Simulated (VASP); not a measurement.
A run of VASP 6.6.1 is set up as follows.

The input INCAR:

```
ALGO = Normal
EDIFF = 1E-6
ENCUT = 520
GGA = PE
GGA_COMPAT = False
ISIF = 2
ISMEAR = -1
LASPH = True
LCHARG = True
LELF = True
LREAL = False
LVHAR = True
LWAVE = False
NBANDS = 102
NELM = 120
PREC = Accurate
SIGMA = 0.01
```

Contents of KPOINTS:

```
k-points
0
Gamma
  1 1 1
```

File POSCAR:

```
Hf8O15
1.0
   -0.8929106200      5.2124939800      5.2775973300
    4.2687115500      0.0000000000      5.2725637200
    5.1616221700      5.2124939800     -0.0050336100
Hf O
8 15
Direct
    0.4353965588      0.2635303047      0.0155037221
    0.9502759584      0.7620085813      0.5114939792
    0.0038711831      0.7788004452      0.9485276147
    0.5076990623      0.2726234882      0.4471797384
    0.0558383962      0.2309758402      0.4893915860
    0.5542993316      0.7375475941      0.9775009987
    0.4912763734      0.7170273739      0.5694509908
    0.9740356359      0.2233654299      0.0608576456
    0.1406399935      0.8344841770      0.6135260573
    0.6065404936      0.5442328522      0.2578430467
    0.0995063699      0.4191176983      0.1375400429
    0.6116339668      0.9091159323      0.6330391254
    0.3501515467      0.6680286732      0.9010658216
    0.8781415416      0.1354170326      0.3993929794
    0.3956499584      0.0767712139      0.3663933198
    0.8938242576      0.5871290141      0.8551822708
    0.2970089158      0.0275603251      0.0544403150
    0.8014518553      0.5305515168      0.5302060855
    0.0450786556      0.1306701864      0.7992029910
    0.2036942566      0.4736151031      0.4436329178
    0.6899700580      0.9765486939      0.9516728931
    0.4561279917      0.3830503303      0.6943615865
    0.9358173653      0.8875741768      0.1981941123
```

Potentials or basis: VASP PAW PBE potentials, release 64 (Hf_pv, O).

Command:

```console
$ cat potpaw_PBE.64/Hf_pv/POTCAR potpaw_PBE.64/O/POTCAR > POTCAR
$ mpirun -np 1 vasp_gam > vasp.out
```

Question: What does it give for the pressure?

Answer: -3.3 GPa.

Question: What does it give for the largest force?

Answer: 1.874 eV/Å.

Stress tensor (GPa, compression positive):
```
-4.00  0.10  0.97
 0.10 -0.70  0.56
 0.97  0.56 -5.31
```

Caveat: the k points lie up to 1.11 Å⁻¹ apart.

Run time: the PBE single point behind this (23 atoms in its input) took 43 s of wall time on one MPI rank of Intel Xeon 6975P-C (Granite Rapids). The host was shared, so the time is rough.
